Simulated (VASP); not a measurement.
Te2Au, 3 atoms in the cell. The typed cell holds 3 atoms: a = 4.128 Å, b = 4.128 Å, c = 5.032 Å, α = 90.01°, β = 90.01°, γ = 60.01°. 

* Program: VASP 6.6.1
* Task: single point
* Functional: PBEsol
* Potentials or basis: VASP PAW PBE potentials, release 64 (Te, Au)
* Cutoff: 520 eV
* k mesh: 12 × 12 × 8
* Occupations: gaussian, width 0.1 eV
* Spin: no spin polarisation
* Dipole correction: no
* Further INCAR settings: ALGO = Normal; EDIFF = 1e-06; NBANDS = 18

Potentials or basis: VASP PAW PBE potentials, release 64 (Te, Au).

Run with:

```bash
$ cat potpaw_PBE.64/Te/POTCAR potpaw_PBE.64/Au/POTCAR > POTCAR
$ mpirun -np 1 vasp_std > vasp.out
```

Hardware: 1 thread of Intel(R) Xeon(R) Platinum 8259CL CPU @ 2.50GHz (Skylake/Cascade Lake), with other jobs on the host.

**Question.** Estimate the wall time of this run.

**Answer.** Wall time 5.5 min on 1 thread of Intel(R) Xeon(R) Platinum 8259CL CPU @ 2.50GHz (Skylake/Cascade Lake) (shared host), peak memory 0.53 GiB. Counts: scf iterations 12, k points 320.
